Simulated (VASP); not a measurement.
# BeH2 (P1) in VASP: relaxation of cell and atoms with PBE

Aim: the relaxation of cell and atoms of BeH2 with PBE.

Program: VASP 6.6.1. These are calculated values, not measurements. Logs are shortened: lines on timing, memory, paths and dates and some standing lists are left out, and cuts for length are marked.

**1. The cell of the first run**

The typed cell holds 12 atoms: a = 4.138 Å, b = 4.494 Å, c = 5.300 Å, α = 89.52°, β = 89.91°, γ = 88.72°.

**2. Relaxation of cell and atoms, PBE**

The input, INCAR:

```
SYSTEM = BeH2
PREC = Accurate ; ENCUT = 600
EDIFF = 1E-7 ; ISMEAR = 0
SIGMA = 0.1 ; LREAL = .False.
LASPH = .True. ; NELM = 120
ALGO = Normal ; ISIF = 3
LWAVE = .False. ; LCHARG = .False.
GGA = PE ; IBRION = 2
NSW = 80 ; EDIFFG = -0.025
GGA_COMPAT = .False. ; NELMIN = 4
```

The input, KPOINTS:

```
Automatic mesh
0
Gamma
  4 4 4
  0 0 0
```

The input, POSCAR:

```
BeH2
1.0
   -4.1378416549     -0.0032463922     -0.0492399306
   -0.0471746525     -0.0189074629     -4.4941451474
   -0.0040553524     -5.3001359609     -0.0217446754
Be H
4 8
Direct
    0.8017778402      0.2435184460      0.8899053312
    0.5222793122     -0.0187187522      0.1841759712
    0.1257170049      0.7355750528      0.9063302431
    0.9738118381      0.9872121570      0.4707294061
    0.5495725819      0.2788698614     -0.0008681951
    1.0490798675      0.9921406600      0.9559615304
    0.9874127171      0.5008291826      1.0434193297
    0.8315242068      0.2422944766      0.6057001292
    0.4523077776      0.7938367206     -0.0036168921
    0.7334922973      0.9046309457      0.3558710699
    0.2766260257      0.1415873036      0.3221025960
    0.1963985306      0.6982239459      0.6037207108
```

Potentials or basis: VASP PAW PBE potentials, release 64 (Be, H).

The run is started by

```bash
$ cat potpaw_PBE.64/Be/POTCAR potpaw_PBE.64/H/POTCAR > POTCAR
$ mpirun -np 1 vasp_std > vasp.out
```

OUTCAR:

```text
SYSTEM = BeH2
   PREC = Accurate
   ENCUT = 600
   EDIFF = 1E-7
   ISMEAR = 0
   LREAL = .False.
   LASPH = .True.
   NELM = 120
   ISIF = 3
   GGA = PE
   IBRION = 2
   NSW = 80
   EDIFFG = -0.025
   NELMIN = 4

 ion  position               nearest neighbor table
   1  0.802  0.244  0.890-   5 1.20   8 1.51   6 1.55   7 1.63   2 2.28
   2  0.522  0.981  0.184-  10 1.30   9 1.35  11 1.44   1 2.28
   3  0.126  0.736  0.906-   6 1.22   7 1.41   9 1.46
   4  0.974  0.987  0.471-  10 1.23   8 1.47
   5  0.550  0.279  0.999-   1 1.20
   6  0.049  0.992  0.956-   3 1.22   1 1.55
   7  0.987  0.501  0.043-   3 1.41   1 1.63
   8  0.832  0.242  0.606-   4 1.47   1 1.51
   9  0.452  0.794  0.996-   2 1.35   3 1.46
  10  0.733  0.905  0.356-   4 1.23   2 1.30
  11  0.277  0.142  0.322-   2 1.44
  12  0.196  0.698  0.604-

  LATTYP: Found a triclinic cell.
 ALAT       =     6.1771514676
 B/A-ratio  =     0.6699100572
 C/A-ratio  =     0.8580301366
 COS(alpha) =     0.0015983967
 COS(beta)  =     0.0071223090
 COS(gamma) =     0.6862059564

  Lattice vectors:

 A1 = (   4.1850163074,   0.0221538551,   4.5433850780)
 A2 = (   4.1378416549,   0.0032463922,   0.0492399306)
 A3 = (   0.0040553524,   5.3001359609,   0.0217446754)

Analysis of symmetry for initial positions (statically):
=====================================================================
 Subroutine PRICEL returns:
 Original cell was already a primitive cell.

 Routine SETGRP: Setting up the symmetry group for a
 triclinic supercell.

 Subroutine GETGRP returns: Found  1 space group operations
 (whereof  1 operations were pure point group operations)
 out of a pool of  2 trial point group operations.

The static configuration has the point symmetry C_1 .

Analysis of symmetry for dynamics (positions and initial velocities):
=====================================================================
 Subroutine PRICEL returns:
 Original cell was already a primitive cell.

 Routine SETGRP: Setting up the symmetry group for a
 triclinic supercell.

 Subroutine GETGRP returns: Found  1 space group operations
 (whereof  1 operations were pure point group operations)
 out of a pool of  2 trial point group operations.

The dynamic configuration has the point symmetry C_1 .

 Subroutine INISYM returns: Found  1 space group operations
 (whereof  1 operations are pure point group operations),
 and found     1 'primitive' translations

----------------------------------------------------------------------------------------

                                     Primitive cell

  volume of cell :      98.5476

  direct lattice vectors                    reciprocal lattice vectors
    -4.137841655 -0.003246392 -0.049239931    -0.241702207  0.000174530  0.002536393
    -0.047174652 -0.018907463 -4.494145147     0.002647530  0.000910995 -0.222543351
    -0.004055352 -5.300135961 -0.021744675     0.000138601 -0.188677762  0.000792337

  length of vectors
     4.138135893  4.494432505  5.300182118     0.241715578  0.222560963  0.188679477

  position of ions in fractional coordinates (direct lattice)
     0.801777840  0.243518446  0.889905331
     0.522279312  0.981281248  0.184175971
     0.125717005  0.735575053  0.906330243
     0.973811838  0.987212157  0.470729406
     0.549572582  0.278869861  0.999131805
     0.049079867  0.992140660  0.955961530
     0.987412717  0.500829183  0.043419330
     0.831524207  0.242294477  0.605700129
     0.452307778  0.793836721  0.996383108
     0.733492297  0.904630946  0.355871070
     0.276626026  0.141587304  0.322102596
     0.196398531  0.698223946  0.603720711

  ion indices of the primitive-cell ions
   primitive index   ion index
                 1           1
                 2           2
                 3           3
                 4           4
                 5           5
                 6           6
                 7           7
                 8           8
                 9           9
                10          10
                11          11
                12          12

----------------------------------------------------------------------------------------

 KPOINTS: Automatic mesh

Automatic generation of k-mesh.
 Grid dimensions read from file:
 generate k-points for:    4    4    4

 Generating k-lattice:

  Cartesian coordinates                     Fractional coordinates (reciprocal lattice)
    -0.060425552  0.000043633  0.000634098     0.250000000  0.000000000  0.000000000
     0.000661883  0.000227749 -0.055635838    -0.000000000  0.250000000 -0.000000000
     0.000034650 -0.047169440  0.000198084    -0.000000000  0.000000000  0.250000000

  Length of vectors
     0.060428894  0.055640241  0.047169869

  Shift w.r.t. Gamma in fractional coordinates (k-lattice)
     0.000000000  0.000000000  0.000000000

 Subroutine IBZKPT returns following result:
 ===========================================

 Found     36 irreducible k-points:

 Following reciprocal coordinates:
            Coordinates               Weight
  0.000000  0.000000  0.000000      1.000000
  0.250000  0.000000  0.000000      2.000000
  0.500000  0.000000  0.000000      1.000000
  0.000000  0.250000  0.000000      2.000000
  0.250000  0.250000  0.000000      2.000000
  0.500000  0.250000  0.000000      2.000000
[... 16 lines left out ...]
  0.000000 -0.250000  0.250000      2.000000
  0.250000 -0.250000  0.250000      2.000000
 [... further k-points ...]
   k-points           NKPTS =     36   k-points in BZ     NKDIM =     36   number of bands    NBANDS=     15
   number of dos      NEDOS =    301   number of ions     NIONS =     12
   total plane-waves  NPLWV =  54432
   dimension x,y,z NGX =    36 NGY =   36 NGZ =   42
   dimension x,y,z NGXF=    72 NGYF=   72 NGZF=   84
   ions per type =               4   8
   NGX,Y,Z   is equivalent  to a cutoff of  14.46, 13.32, 13.17 a.u.
   NGXF,Y,Z  is equivalent  to a cutoff of  28.93, 26.63, 26.35 a.u.
 SYSTEM =  BeH2
   PREC   = accura    normal or accurate (medium, high low for compatibility)
   ISTART =      0    job   : 0-new  1-cont  2-samecut
   ICHARG =      2    charge: 1-file 2-atom 10-const
   ISPIN  =      1    spin polarized calculation?
   LNONCOLLINEAR =      F non collinear calculations
   LSORBIT =      F    spin-orbit coupling
   LASPH  =      T    aspherical Exc in radial PAW
   ENCUT  =  600.0 eV  44.10 Ry    6.64 a.u.   8.26  8.98 10.59*2*pi/ulx,y,z
   NELM   =    120;   NELMIN=  4; NELMDL= -5     # of ELM steps
   EDIFF  = 0.1E-06   stopping-criterion for ELM
   LREAL  =      F    real-space projection
   EDIFFG = -.3E-01   stopping-criterion for IOM
   NSW    =     80    number of steps for IOM
   IBRION =      2    ionic relax: 0-MD 1-quasi-New 2-CG
   NFREE  =      1    steps in history (QN), initial steepest desc. (CG)
   ISIF   =      3    stress and relaxation
   ISYM   =      2    0-nonsym 1-usesym 2-fastsym
   POTIM  = 0.5000    time-step for ionic-motion
   TEBEG  =    0.0;   TEEND  =   0.0 temperature during run
   PSTRESS=    0.0 pullay stress
   NELECT =      16.0000    total number of electrons
   NUPDOWN=      -1.0000    fix difference up-down
   EMIN   =  10.00;   EMAX   =-10.00  energy-range for DOS
   EFERMI =   0.00;   METHOD = LEGACY
   ISMEAR =     0;   SIGMA  =   0.10  broadening in eV -4-tet -1-fermi 0-gaus
   EFERMI_NEDOS =   21; number of points for ismear=-14 and -15
   IALGO  =     38    algorithm
   IMIX   =      4    mixing-type and parameters
     AMIX     =   0.40;   BMIX     =  1.00
     AMIX_MAG =   1.60;   BMIX_MAG =  1.00
  volume/ion in A,a.u.               =       8.21        55.42
  Fermi-wavevector in a.u.,A,eV,Ry     =   0.893099  1.687712 10.852353  0.797625
  Thomas-Fermi vector in A             =   2.015133
   LORBIT       =      0    0 simple, 1 ext, 2 COOP (PROOUT), +10 PAW based schemes
   GGA     = PE    functional components
   LHFCALC =     F    Hartree Fock is set to
   AEXX    =    0.0000 exact exchange contribution
   IVDW    =     0    specifies the selected vdW correction
   LEPSILON=     F    determine dielectric tensor
   LRPA    =     F    only Hartree local field effects (RPA)
 conjugate gradient relaxation of ions
 non-spin polarized calculation
 Gauss-broadening in eV      SIGMA  =   0.10
  energy-cutoff  :      600.00
  volume of cell :       98.55
 maximum number of plane-waves:      3318
 NGX is ok and might be reduce to    36
   NGX = 17   NGY = 17   NGZ = 21

--------------------------------------- Ionic step        1  -------------------------------------------

 number of electron      16.0000002 magnetization

 Free energy of the ion-electron system (eV)
  ---------------------------------------------------
  ext. energy  EPLUGINS =         0.00000000
  ---------------------------------------------------
  free energy    TOTEN  =       -40.19299420 eV

  energy without entropy =      -40.19299420  energy(sigma->0) =      -40.19299420

------------------------ aborting loop because EDIFF is reached ----------------------------------------

  FORCE on cell =-STRESS in cart. coord.  units (eV):
  Direction    XX          YY          ZZ          XY          YZ          ZX
  --------------------------------------------------------------------------------------
  -------------------------------------------------------------------------------------
  Total        4.7044544     -0.5920992      1.4451530      0.6236987      2.0453326      0.0326629
  in kB       76.4845745     -9.6262919     23.4951599     10.1400349     33.2528239      0.5310297
  external PRESSURE =      30.1178142 kB  Pullay stress =       0.0000000 kB
[... 119 lines left out ...]
  FREE ENERGIE OF THE ION-ELECTRON SYSTEM (eV)
  ---------------------------------------------------
  free  energy   TOTEN  =       -41.6185869133 eV

  energy  without entropy=      -41.6185869133  energy(sigma->0) =      -41.61858691

[... ionic steps 4 to 22 ...]

--------------------------------------- Ionic step       23  -------------------------------------------

 number of electron      16.0000000 magnetization

------------------------ aborting loop because EDIFF is reached ----------------------------------------

  FORCE on cell =-STRESS in cart. coord.  units (eV):
  Direction    XX          YY          ZZ          XY          YZ          ZX
  --------------------------------------------------------------------------------------
  -------------------------------------------------------------------------------------
  Total       -0.0398675     -0.0244740      0.0367894      0.0343854      0.0314211      0.0219671
  in kB       -0.6223270     -0.3820366      0.5742779      0.5367528      0.4904799      0.3429043
  external PRESSURE =      -0.1433619 kB  Pullay stress =       0.0000000 kB
[... 77 lines left out ...]
  energy  without entropy=      -42.2457338796  energy(sigma->0) =      -42.24573388

--------------------------------------- Ionic step       25  -------------------------------------------

 number of electron      16.0000000 magnetization

 Free energy of the ion-electron system (eV)
  ---------------------------------------------------
  ext. energy  EPLUGINS =         0.00000000
  ---------------------------------------------------
  free energy    TOTEN  =       -42.24576554 eV

  energy without entropy =      -42.24576554  energy(sigma->0) =      -42.24576554

 E-fermi :  -1.4376     XC(G=0):  -7.6422

 val. band max:       -1.8965076099   @ k =   0.5000   0.0000   0.5000
 cond. band min:       2.2886616981   @ k =   0.5000   0.0000   0.0000
 fundamental gap:      4.1851693080
 Fermi energy:        -1.4375702351

 k-point     1 :       0.0000    0.0000    0.0000
  band No.  band energies     occupation
      1      -9.0573      2.00000
      2      -5.6741      2.00000
      3      -4.8604      2.00000
      4      -4.3915      2.00000
      5      -3.8625      2.00000
      6      -3.4446      2.00000
      7      -3.1087      2.00000
      8      -2.8396      2.00000
      9       4.0220      0.00000
     10       4.4655      0.00000
     11       4.6033      0.00000
     12       5.4989      0.00000
     13       5.7191      0.00000
     14       6.1285      0.00000
     15       6.7356      0.00000
[... 397 lines left out ...]
 k-point    24 :       0.2500   -0.2500    0.2500
  band No.  band energies     occupation
      1      -8.2366      2.00000
      2      -6.2454      2.00000
      3      -5.5296      2.00000
      4      -4.7608      2.00000
      5      -3.9305      2.00000
      6      -3.5586      2.00000
      7      -3.3376      2.00000
      8      -2.3955      2.00000
      9       3.2717      0.00000
     10       4.1153      0.00000
     11       4.9019      0.00000
     12       5.4040      0.00000
     13       6.3562      0.00000
     14       6.5207      0.00000
     15       6.9738      0.00000

 [... further k-points ...]

------------------------ aborting loop because EDIFF is reached ----------------------------------------

  FORCE on cell =-STRESS in cart. coord.  units (eV):
  Direction    XX          YY          ZZ          XY          YZ          ZX
  --------------------------------------------------------------------------------------
  -------------------------------------------------------------------------------------
  Total        0.0072063      0.0261904      0.0296820      0.0036373      0.0079868      0.0355814
  in kB        0.1124893      0.4088275      0.4633316      0.0567775      0.1246731      0.5554204
  external PRESSURE =       0.3282161 kB  Pullay stress =       0.0000000 kB
[... 27 lines left out ...]
  FREE ENERGIE OF THE ION-ELECTRON SYSTEM (eV)
  ---------------------------------------------------
  free  energy   TOTEN  =       -42.2457655449 eV

  energy  without entropy=      -42.2457655449  energy(sigma->0) =      -42.24576554

 reached required accuracy - stopping structural energy minimisation
```

It took 7.1 min on 1 thread of Intel Xeon Platinum 8559C (Emerald Rapids), shared host; peak memory 0.24 GiB.

What came out:

- Free energy: -42.2458 eV
- Relaxed volume: 8.55 Å³/atom
- Relaxed cell: a = 4.239 Å, b = 4.588 Å, c = 5.278 Å, α = 90.57°, β = 89.84°, γ = 90.24°
- Space group after relaxing (to 0.1 Å): P2 (No. 3)
- Energy gained by relaxing: 171.1 meV/atom
- Ionic steps: 25
- Pressure after relaxing: 0.0 GPa
- Largest force after relaxing: 0.018 eV/Å
- Band gap on the k mesh: 4.19 eV (least direct gap 5.06 eV)

Forces in eV/Å, atoms in the order of the input:
```
Be  -0.007 -0.005  0.001
Be  -0.001  0.000 -0.006
Be   0.003  0.010  0.001
Be   0.009 -0.009  0.011
H    0.007 -0.003  0.001
H    0.008  0.003 -0.006
H    0.004  0.001  0.000
H    0.003  0.010  0.014
H   -0.014 -0.008 -0.005
H   -0.010 -0.003 -0.001
H    0.001 -0.002 -0.004
H   -0.003  0.005 -0.008
```

Stress tensor (GPa, compression positive):
```
0.01 0.01 0.06
0.01 0.04 0.01
0.06 0.01 0.05
```

Step by step:
| step | energy change (eV) | largest force (eV/Å) | pressure (GPa) | volume (Å³) |
| --- | --- | --- | --- | --- |
| 1 | 0.0000 | 4.8571 | 3.01 | 98.55 |
| 2 | -1.3280 | 2.0861 | -1.47 | 100.75 |
| 3 | -1.4256 | 1.2683 | -1.41 | 100.19 |
| 4 | -1.7434 | 0.6563 | -0.96 | 99.40 |
| 5 | -1.7741 | 0.7048 | -0.53 | 99.07 |
| 6 | -1.8729 | 0.5428 | 0.02 | 98.49 |
| 7 | -1.9111 | 0.7139 | 0.81 | 97.82 |
| 8 | -1.9732 | 0.3636 | 0.87 | 98.10 |
| 9 | -1.9760 | 0.3969 | 0.91 | 98.18 |
| 10 | -2.0108 | 0.1857 | 0.44 | 99.19 |
| 11 | -2.0172 | 0.2781 | 0.16 | 99.85 |
| 12 | -2.0338 | 0.1288 | -0.07 | 100.57 |
| 13 | -2.0352 | 0.1777 | -0.15 | 100.85 |
| 14 | -2.0414 | 0.1203 | 0.05 | 100.93 |
| 15 | -2.0422 | 0.1232 | 0.15 | 100.97 |
| 16 | -2.0470 | 0.0596 | 0.27 | 101.21 |
| 17 | -2.0476 | 0.1102 | 0.33 | 101.33 |
| 18 | -2.0502 | 0.0518 | 0.12 | 101.92 |
| 19 | -2.0505 | 0.0629 | 0.03 | 102.18 |
| 20 | -2.0517 | 0.0389 | -0.10 | 102.56 |
| 21 | -2.0517 | 0.0391 | -0.10 | 102.58 |
| 22 | -2.0525 | 0.0303 | -0.04 | 102.62 |
| 23 | -2.0525 | 0.0387 | -0.01 | 102.64 |
| 24 | -2.0527 | 0.0266 | 0.05 | 102.64 |
| 25 | -2.0528 | 0.0175 | 0.03 | 102.64 |

Final structure:
```
Be H
1.0
    -4.23927   -0.00475    0.00689
     0.01196    0.02358   -4.58761
    -0.00881   -5.27775    0.02544
Be H
4 8
Direct
  0.85620 0.24412 0.88130
  0.50019 0.99892 0.17994
  0.14358 0.75780 0.87857
  0.99850 0.99831 0.48634
  0.56215 0.24790 0.01816
  0.00639 0.00491 0.98950
  0.99876 0.50326 0.98158
  0.83746 0.24111 0.61202
  0.44154 0.75339 0.00851
  0.74204 0.86825 0.34245
  0.25736 0.12733 0.34620
  0.15583 0.75470 0.60888
```

A k mesh can miss the band edges.
